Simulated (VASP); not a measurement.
# HgAs2Pt2 (I4_1/amd) in VASP: single point with PBEsol

Aim: the single point of HgAs2Pt2 with PBEsol.

Program: VASP 6.6.1. These are calculated values, not measurements. Logs are shortened: lines on timing, memory, paths and dates and some standing lists are left out, and cuts for length are marked.

## Step 1: The cell of the first run

It takes space group I4_1/amd (No. 141, tetragonal). Conventional cell: a = 5.210 Å, b = 5.210 Å, c = 13.411 Å, α = 90.00°, β = 90.00°, γ = 90.00°. Within 3.5 Å of Hg (site symmetry -4m2) lie 6 Pt at 2.67 to 2.69 Å and 8 As at 3.36 Å. Within 3.4 Å of As (site symmetry 2/m) lie 2 As at 2.61 Å and 6 Pt at 2.69 to 3.08 Å and 4 Hg at 3.36 Å. Pt (site symmetry 2mm) has 3 Hg at 2.67 to 2.69 Å and 6 As at 2.69 to 3.08 Å and 2 Pt at 3.28 Å within 3.5 Å.

## Step 2: Single point, PBEsol

INCAR reads:

```
SYSTEM = HgAs2Pt2
  PREC = Accurate
  ENCUT = 500
  EDIFF = 1E-6
  ISMEAR = -1
  SIGMA = 0.03
  LREAL = .FALSE.
  LASPH = .TRUE.
  NELM = 120
  ALGO = Normal
  ISIF = 2
  LWAVE = .FALSE.
  LCHARG = .FALSE.
  GGA = PS
  NBANDS = 53
  GGA_COMPAT = .FALSE.
```

KPOINTS reads:

```
regular mesh
0
G
  6 6 6
  0 0 0
```

POSCAR reads:

```
HgAs2Pt2
1.0
   -2.6051044017      2.6051044017      6.7055286682
    2.6051044017     -2.6051044017      6.7055286682
    2.6051044017      2.6051044017     -6.7055286682
Hg As Pt
2 4 4
Direct
    0.0000000000      0.0000000000      0.0000000000
    0.7500000000      0.2500000000      0.5000000000
    0.3750000000      0.6250000000      0.2500000000
    0.8750000000      0.6250000000      0.2500000000
    0.3750000000      0.1250000000      0.7500000000
    0.3750000000      0.6250000000      0.7500000000
    0.8009088239      0.8009088239      0.0000000000
    0.5509088239      1.0509088239      0.5000000000
   -0.0509088239      0.4490911761      0.5000000000
    0.1990911761      0.1990911761      0.0000000000
```

Potentials or basis: VASP PAW PBE potentials, release 64 (Hg, As, Pt).

The run is started by

```console
$ cat potpaw_PBE.64/Hg/POTCAR potpaw_PBE.64/As/POTCAR potpaw_PBE.64/Pt/POTCAR > POTCAR
$ mpirun -np 1 vasp_std > vasp.out
```

OUTCAR:

```text
SYSTEM = HgAs2Pt2
   PREC = Accurate
   ENCUT = 500
   EDIFF = 1E-6
   ISMEAR = -1
   LREAL = .FALSE.
   LASPH = .TRUE.
   NELM = 120
   ISIF = 2
   GGA = PS

 ion  position               nearest neighbor table
   1  0.000  0.000  0.000-   7 2.67  10 2.67   9 2.69   8 2.69   8 2.69   9 2.69   6 3.36   4 3.36
                             5 3.36   4 3.36   3 3.36   6 3.36   5 3.36   3 3.36
   2  0.750  0.250  0.500-   8 2.67   9 2.67   7 2.69  10 2.69   7 2.69  10 2.69   5 3.36   3 3.36
                             4 3.36   5 3.36   3 3.36   4 3.36   6 3.36   6 3.36
   3  0.375  0.625  0.250-   5 2.61   5 2.61  10 2.69   8 2.69   9 3.08   9 3.08   7 3.08   7 3.08
                             1 3.36   1 3.36   2 3.36   2 3.36
   4  0.875  0.625  0.250-   6 2.61   6 2.61   9 2.69   7 2.69   8 3.08  10 3.08   8 3.08  10 3.08
                             2 3.36   1 3.36   1 3.36   2 3.36
   5  0.375  0.125  0.750-   3 2.61   3 2.61  10 2.69   8 2.69   9 3.08   7 3.08   9 3.08   7 3.08
                             1 3.36   2 3.36   2 3.36   1 3.36
   6  0.375  0.625  0.750-   4 2.61   4 2.61   9 2.69   7 2.69  10 3.08  10 3.08   8 3.08   8 3.08
                             2 3.36   1 3.36   1 3.36   2 3.36
   7  0.801  0.801  0.000-   1 2.67   2 2.69   2 2.69   4 2.69   6 2.69   3 3.08   3 3.08   5 3.08
                             5 3.08   9 3.28   9 3.28
   8  0.551  0.051  0.500-   2 2.67   1 2.69   1 2.69   5 2.69   3 2.69   6 3.08   6 3.08   4 3.08
                             4 3.08  10 3.28  10 3.28
   9  0.949  0.449  0.500-   2 2.67   1 2.69   1 2.69   4 2.69   6 2.69   3 3.08   3 3.08   5 3.08
                             5 3.08   7 3.28   7 3.28
  10  0.199  0.199  0.000-   1 2.67   2 2.69   2 2.69   5 2.69   3 2.69   6 3.08   6 3.08   4 3.08
                             4 3.08   8 3.28   8 3.28

  LATTYP: Found a body centered tetragonal cell.
 ALAT       =     5.2102088034
 C/A-ratio  =     2.5739961377

  Lattice vectors:

 A1 = (  -2.6051044017,   2.6051044017,   6.7055286682)
 A2 = (   2.6051044017,  -2.6051044017,   6.7055286682)
 A3 = (   2.6051044017,   2.6051044017,  -6.7055286682)

Analysis of symmetry for initial positions (statically):
=====================================================================
 Subroutine PRICEL returns:
 Original cell was already a primitive cell.

 Routine SETGRP: Setting up the symmetry group for a
 body centered tetragonal supercell.

 Subroutine GETGRP returns: Found 16 space group operations
 (whereof  8 operations were pure point group operations)
 out of a pool of 16 trial point group operations.

The static configuration has the point symmetry D_2d.
 The point group associated with its full space group is D_4h.

Analysis of symmetry for dynamics (positions and initial velocities):
=====================================================================
 Subroutine PRICEL returns:
 Original cell was already a primitive cell.

 Routine SETGRP: Setting up the symmetry group for a
 body centered tetragonal supercell.

 Subroutine GETGRP returns: Found 16 space group operations
 (whereof  8 operations were pure point group operations)
 out of a pool of 16 trial point group operations.

The dynamic configuration has the point symmetry D_2d.
 The point group associated with its full space group is D_4h.

 Subroutine INISYM returns: Found 16 space group operations
 (whereof  8 operations are pure point group operations),
 and found     1 'primitive' translations

----------------------------------------------------------------------------------------

                                     Primitive cell

  volume of cell :     182.0301

  direct lattice vectors                    reciprocal lattice vectors
    -2.605104402  2.605104402  6.705528668     0.000000000  0.191930888  0.074565336
     2.605104402 -2.605104402  6.705528668     0.191930888  0.000000000  0.074565336
     2.605104402  2.605104402 -6.705528668     0.191930888  0.191930888  0.000000000

  length of vectors
     7.650964162  7.650964162  7.650964162     0.205906423  0.205906423  0.271431264

  position of ions in fractional coordinates (direct lattice)
     0.000000000  0.000000000  0.000000000
     0.750000000  0.250000000  0.500000000
     0.375000000  0.625000000  0.250000000
     0.875000000  0.625000000  0.250000000
     0.375000000  0.125000000  0.750000000
     0.375000000  0.625000000  0.750000000
     0.800908824  0.800908824  0.000000000
     0.550908824  0.050908824  0.500000000
     0.949091176  0.449091176  0.500000000
     0.199091176  0.199091176  0.000000000

  ion indices of the primitive-cell ions
   primitive index   ion index
                 1           1
                 2           2
                 3           3
                 4           4
                 5           5
                 6           6
                 7           7
                 8           8
                 9           9
                10          10

----------------------------------------------------------------------------------------

 KPOINTS: regular mesh

Automatic generation of k-mesh.
 Grid dimensions read from file:
 generate k-points for:    6    6    6

 Generating k-lattice:

  Cartesian coordinates                     Fractional coordinates (reciprocal lattice)
     0.000000000  0.031988481  0.012427556     0.166666667  0.000000000  0.000000000
     0.031988481  0.000000000  0.012427556     0.000000000  0.166666667  0.000000000
     0.031988481  0.031988481  0.000000000     0.000000000  0.000000000  0.166666667

  Length of vectors
     0.034317737  0.034317737  0.045238544

  Shift w.r.t. Gamma in fractional coordinates (k-lattice)
     0.000000000  0.000000000  0.000000000

 Subroutine IBZKPT returns following result:
 ===========================================

 Found     30 irreducible k-points:

 Following reciprocal coordinates:
            Coordinates               Weight
  0.000000  0.000000  0.000000      1.000000
  0.166667  0.000000  0.000000      8.000000
  0.333333 -0.000000  0.000000      8.000000
  0.500000 -0.000000  0.000000      4.000000
  0.166667  0.166667  0.000000      8.000000
  0.333333  0.166667  0.000000     16.000000
[... 16 lines left out ...]
 -0.333333 -0.333333  0.166667      8.000000
 -0.166667 -0.333333  0.166667      8.000000
 [... further k-points ...]
   k-points           NKPTS =     30   k-points in BZ     NKDIM =     30   number of bands    NBANDS=     53
   number of dos      NEDOS =    301   number of ions     NIONS =     10
   total plane-waves  NPLWV = 175616
   dimension x,y,z NGX =    56 NGY =   56 NGZ =   56
   dimension x,y,z NGXF=   112 NGYF=  112 NGZF=  112
   ions per type =               2   4   4
   NGX,Y,Z   is equivalent  to a cutoff of  12.17, 12.17, 12.17 a.u.
   NGXF,Y,Z  is equivalent  to a cutoff of  24.34, 24.34, 24.34 a.u.
 SYSTEM =  HgAs2Pt2
   PREC   = accura    normal or accurate (medium, high low for compatibility)
   ISTART =      0    job   : 0-new  1-cont  2-samecut
   ICHARG =      2    charge: 1-file 2-atom 10-const
   ISPIN  =      1    spin polarized calculation?
   LNONCOLLINEAR =      F non collinear calculations
   LSORBIT =      F    spin-orbit coupling
   LASPH  =      T    aspherical Exc in radial PAW
   ENCUT  =  500.0 eV  36.75 Ry    6.06 a.u.  13.95 13.95 13.95*2*pi/ulx,y,z
   NELM   =    120;   NELMIN=  2; NELMDL= -5     # of ELM steps
   EDIFF  = 0.1E-05   stopping-criterion for ELM
   LREAL  =      F    real-space projection
   EDIFFG = 0.1E-04   stopping-criterion for IOM
   NSW    =      0    number of steps for IOM
   IBRION =     -1    ionic relax: 0-MD 1-quasi-New 2-CG
   NFREE  =      0    steps in history (QN), initial steepest desc. (CG)
   ISIF   =      2    stress and relaxation
   ISYM   =      2    0-nonsym 1-usesym 2-fastsym
   POTIM  = 0.5000    time-step for ionic-motion
   TEBEG  =    0.0;   TEEND  =   0.0 temperature during run
   PSTRESS=    0.0 pullay stress
   NELECT =      84.0000    total number of electrons
   NUPDOWN=      -1.0000    fix difference up-down
   EMIN   =  10.00;   EMAX   =-10.00  energy-range for DOS
   EFERMI =   0.00;   METHOD = LEGACY
   ISMEAR =    -1;   SIGMA  =   0.03  broadening in eV -4-tet -1-fermi 0-gaus
   EFERMI_NEDOS =   21; number of points for ismear=-14 and -15
   IALGO  =     38    algorithm
   IMIX   =      4    mixing-type and parameters
     AMIX     =   0.40;   BMIX     =  1.00
     AMIX_MAG =   1.60;   BMIX_MAG =  1.00
  volume/ion in A,a.u.               =      18.20       122.84
  Fermi-wavevector in a.u.,A,eV,Ry     =   1.265086  2.390667 21.775355  1.600443
  Thomas-Fermi vector in A             =   2.398358
   LORBIT       =      0    0 simple, 1 ext, 2 COOP (PROOUT), +10 PAW based schemes
   GGA     = PS    functional components
   LHFCALC =     F    Hartree Fock is set to
   AEXX    =    0.0000 exact exchange contribution
   IVDW    =     0    specifies the selected vdW correction
   LEPSILON=     F    determine dielectric tensor
   LRPA    =     F    only Hartree local field effects (RPA)
 non-spin polarized calculation
  energy-cutoff  :      500.00
  volume of cell :      182.03
 maximum number of plane-waves:      4650
   NGX = 27   NGY = 27   NGZ = 27

 number of electron      84.0000004 magnetization

 Free energy of the ion-electron system (eV)
  ---------------------------------------------------
  ext. energy  EPLUGINS =         0.00000000
  ---------------------------------------------------
  free energy    TOTEN  =       -46.62419525 eV

  energy without entropy =      -46.61062291  energy(sigma->0) =      -46.61740908

 E-fermi :   6.9080     XC(G=0): -11.8659

 val. band max:        6.9005038313   @ k =  -0.3333   0.3333   0.0000
 cond. band min:       6.9236242026   @ k =   0.1667   0.1667   0.1667
 fundamental gap:      0.0231203713
 Fermi energy:         6.9080402559

 k-point     1 :       0.0000    0.0000    0.0000
  band No.  band energies     occupation
      1      -6.7911      2.00000
      2      -5.7028      2.00000
      3      -2.1563      2.00000
      4      -2.1563      2.00000
      5      -1.2325      2.00000
      6      -1.1008      2.00000
[... 45 lines left out ...]
     52      11.3019      0.00000
     53      11.5962      0.00000

 k-point     2 :       0.1667    0.0000    0.0000
  band No.  band energies     occupation
      1      -6.6582      2.00000
      2      -5.6652      2.00000
      3      -2.9127      2.00000
      4      -2.2105      2.00000
      5      -1.1616      2.00000
      6      -1.0038      2.00000
[... 45 lines left out ...]
     52      11.9677      0.00000
     53      12.2151      0.00000

 k-point     3 :       0.3333   -0.0000    0.0000
  band No.  band energies     occupation
      1      -6.3391      2.00000
      2      -5.5015      2.00000
      3      -4.0439      2.00000
      4      -2.2993      2.00000
      5      -1.1268      2.00000
      6      -0.9676      2.00000
[... 45 lines left out ...]
     52      11.3166      0.00000
     53      11.9378      0.00000
[... 1065 lines left out ...]
 k-point    23 :      -0.3333   -0.3333    0.1667
  band No.  band energies     occupation
      1      -6.3336      2.00000
      2      -5.8585      2.00000
      3      -2.9609      2.00000
      4      -2.9412      2.00000
      5      -1.1243      2.00000
      6      -1.0602      2.00000
[... 45 lines left out ...]
     52      11.9466      0.00000
     53      11.9589      0.00000

 k-point    24 :      -0.1667   -0.3333    0.1667
  band No.  band energies     occupation
      1      -6.5412      2.00000
      2      -5.8181      2.00000
      3      -2.9415      2.00000
      4      -2.2214      2.00000
      5      -1.1829      2.00000
      6      -1.1343      2.00000
[... 45 lines left out ...]
     52      11.7331      0.00000
     53      12.1557      0.00000

 [... further k-points ...]

------------------------ aborting loop because EDIFF is reached ----------------------------------------

  FORCE on cell =-STRESS in cart. coord.  units (eV):
  Direction    XX          YY          ZZ          XY          YZ          ZX
  --------------------------------------------------------------------------------------
  -------------------------------------------------------------------------------------
  Total        0.6373923      0.6373923      0.8572088      0.0000000     -0.0000000      0.0000000
  in kB        5.6101449      5.6101449      7.5449076      0.0000000     -0.0000000      0.0000000
  external PRESSURE =       6.2550658 kB  Pullay stress =       0.0000000 kB

 VOLUME and BASIS-vectors are now :
 -----------------------------------------------------------------------------
  energy-cutoff  :      500.00
  volume of cell :      182.03
      direct lattice vectors                 reciprocal lattice vectors
    -2.605104402  2.605104402  6.705528668     0.000000000  0.191930888  0.074565336
     2.605104402 -2.605104402  6.705528668     0.191930888  0.000000000  0.074565336
     2.605104402  2.605104402 -6.705528668     0.191930888  0.191930888  0.000000000

 POSITION                                       TOTAL-FORCE (eV/Angst)
 -----------------------------------------------------------------------------------
      0.00000      0.00000      0.00000        -0.000000     -0.000000     -0.000000
      0.00000      2.60510      3.35276        -0.000000     -0.000000     -0.000000
      1.30255     -0.00000      5.02915        -0.000000     -0.000000     -0.000000
      0.00000      1.30255      8.38191        -0.000000     -0.000000     -0.000000
      1.30255      2.60510     -1.67638        -0.000000     -0.000000     -0.000000
      2.60510      1.30255      1.67638        -0.000000     -0.000000     -0.000000
      0.00000      0.00000     10.74103        -0.000000      0.000000     -0.017478
      0.00000      2.60510      0.68274         0.000000     -0.000000     -0.017478
      0.00000      2.60510      6.02279         0.000000     -0.000000      0.017478
      0.00000      0.00000      2.67002        -0.000000      0.000000      0.017478
 -----------------------------------------------------------------------------------
    total drift:                               -0.000000     -0.000000      0.000000

  FREE ENERGIE OF THE ION-ELECTRON SYSTEM (eV)
  ---------------------------------------------------
  free  energy   TOTEN  =       -46.6241952484 eV

  energy  without entropy=      -46.6106229054  energy(sigma->0) =      -46.61740908
```

It took 6.8 min on 1 thread of Intel Xeon 8481C, shared host; peak memory 0.58 GiB.

What came out:

```yaml
Free_energy: -46.6242 eV
Pressure: 0.6 GPa
Largest_force: 0.017 eV/Å
Band_gap_on_the_k_mesh: zero (bands 42 and 43 overlap by 0.86 eV)
```

Forces in eV/Å, atoms in the order of the input:
```
Hg   0.000  0.000  0.000
Hg   0.000  0.000  0.000
As   0.000  0.000  0.000
As   0.000  0.000  0.000
As   0.000  0.000  0.000
As   0.000  0.000  0.000
Pt   0.000  0.000 -0.017
Pt   0.000  0.000 -0.017
Pt   0.000  0.000  0.017
Pt   0.000  0.000  0.017
```

Caveat: the PAW data sets were made with another functional, which shifts forces and pressure a little; spin-orbit coupling is left out, which moves the levels of the heavy elements.

The gap in the log of VASP goes by the Fermi energy; the results here count the filled bands.